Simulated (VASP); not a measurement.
Input of a VASP 6.6.1 run:

The input INCAR:

```
PREC = Accurate ; ENCUT = 420
EDIFF = 1E-6 ; ISMEAR = 0
SIGMA = 0.04 ; LREAL = F
LASPH = T ; NELM = 120
ALGO = Normal ; ISIF = 2
LWAVE = F ; LCHARG = F
LDIPOL = T ; IDIPOL = 3
DIPOL = 0.5 0.5 0.685 ; GGA = PE
IVDW = 13 ; NBANDS = 26
GGA_COMPAT = F ; NELMDL = -8
```

File KPOINTS:

```
regular mesh
0
Gamma
  6 6 1
```

POSCAR

```
BAs
1.0
    0.0000000000      6.7233316232      0.0000000000
   -5.8225760264     -3.3616658613      0.0000000000
    0.0000000000      0.0000000000     23.4000000000
B As
4 4
Direct
    0.4166670000      0.3333330000      0.6858565235
    0.4164933939      0.8333005438      0.6857763479
    0.9166790858      0.3333954204      0.6857185773
    0.9165979162      0.8333023857      0.6858240373
    0.5832753954      0.1668886843      0.6846114519
    0.5833520542      0.6667493329      0.6838985010
    0.0829043852      0.1663701037      0.6847734291
    0.0835506642      0.6666511261      0.6871706718
```

Potentials or basis: VASP PAW PBE potentials, release 64 (B, As).

The run is started by

```bash
$ cat potpaw_PBE.64/B/POTCAR potpaw_PBE.64/As/POTCAR > POTCAR
$ mpirun -np 1 vasp_std > vasp.out
```

What does it give for the dispersion energy per atom?

-0.162 eV.

What does it give for the band gap on the k mesh?

0.74 eV.

What does it give for the largest force?

0.069 eV/Å.

Forces in eV/Å, atoms in the order of the input:
```
B   -0.005 -0.049 -0.030
B   -0.033  0.039 -0.016
B    0.008 -0.011 -0.008
B    0.028  0.018 -0.018
As   0.032  0.021  0.028
As   0.015 -0.012  0.044
As  -0.044  0.047  0.025
As  -0.002 -0.053 -0.026
```

Caveat: semilocal functionals underestimate gaps, and a narrow one can read as zero.

The PBE+D4 single point behind this (8 atoms in its input) took 17 min (wall time) on one MPI rank of virtual AMD Turin. The host was shared with other jobs.
